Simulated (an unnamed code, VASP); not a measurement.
CsI in VASP and in the unnamed code

```
Cs I
1.0
     4.66602    0.00000    0.00000
     0.00000    4.66602    0.00000
     0.00000    0.00000    4.66602
Cs I
1 1
Direct
  0.00000 0.00000 0.00000
  0.50000 0.50000 0.50000
```

Alike in both runs: task single point; functional HSE06; k mesh 4 × 4 × 4; occupations gaussian, width 0.02 eV; no spin polarisation.

```csv
,VASP,unnamed code
version,VASP 6.6.1,unnamed code
potentials or method,"VASP PAW PBE potentials, release 64 (Cs_sv, I)","scalar-relativistic, plane waves, PAW"
plane-wave cutoff (eV),400,420
valence electrons in the cell,16,26
```

|  | VASP | unnamed code | unnamed code less VASP |
| --- | --- | --- | --- |
| gap on the k mesh at the Fermi level (eV) | 4.65 | 4.67 | +0.017 |
| least direct gap on the mesh (eV) | 4.76 | 4.77 | +0.014 |
| pressure (GPa) | -0.2 | -0.2 | +0.01 |

The functional is the same, so the differences come from potentials, cutoffs and numerics. VASP's potentials hold 16 valence electrons a cell and the unnamed code's 26, so a difference there can come from the potentials and not from the codes. The unnamed code's warnings: stress exchange threshold loose, stress scf threshold loose.

Spin-orbit coupling is off throughout.

Cost of the runs:

- unnamed code: 158 s of wall time on 2 threads of an Arm Neoverse V1, started by `dft run input.yaml --threads 2 --pin off --max-ram 5120MiB --backend cpu --events-out ev --progress --plain --runs-dir out`.

Each time is that of a single run on a host shared with other jobs, which can slow it. A time includes anything else that the run computed. The unnamed code was a development build. These times show the scale of the cost.
